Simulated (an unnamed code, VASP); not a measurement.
# Two plane-wave programs on Tc

```
CELL_PARAMETERS angstrom
2.74000 0.00000 0.00000
-1.37000 2.37291 0.00000
0.00000 0.00000 4.39800
ATOMIC_POSITIONS crystal
Tc 0.33333 0.66667 0.25000
Tc 0.66667 0.33333 0.75000
```

Alike in both runs: task single point; functional PBE; k mesh 9 × 9 × 4; occupations gaussian, width 0.1 eV; no spin polarisation.

|  | VASP | unnamed code |
| --- | --- | --- |
| version | VASP 6.6.1 | unnamed code |
| potentials or method | VASP PAW PBE potentials, release 64 (Tc_pv) | scalar-relativistic, plane waves, PAW |
| plane-wave cutoff (eV) | 520 | 600 |
| valence electrons in the cell | 26 | 30 |

The unnamed code gave:

* gap on the k mesh at the Fermi level (eV): none
* pressure (GPa): 3.0
* traceless stress, the component that is largest in VASP (GPa): -2.46

**Question.** Which values does VASP return?

**Answer.** gap on the k mesh at the Fermi level (eV): none; pressure (GPa): 2.3; traceless stress, the component that is largest in VASP (GPa): -2.45.

A gap of «none» marks a metal or a gap that the smearing closes. VASP's potentials hold 26 valence electrons a cell and the unnamed code's 30, so a difference there can come from the potentials and not from the codes.

Run times:

|  | VASP | unnamed code |
| --- | --- | --- |
| wall time | not given | 0.68 s |
| run on | 1 core | 2 threads |
| processor | Intel Xeon 6975P-C (Granite Rapids) | AMD EPYC 7R43 (Zen 3) |
| launch command | `mpirun -np 1 vasp_std > vasp.out` | `dft run input.yaml --threads 2 --pin off --max-ram 5120MiB --backend cpu --events-out ev --progress --plain --runs-dir out` |

Each run was timed once on a shared host, so it is rough. A time includes anything else that the run computed. The unnamed code was a development build.
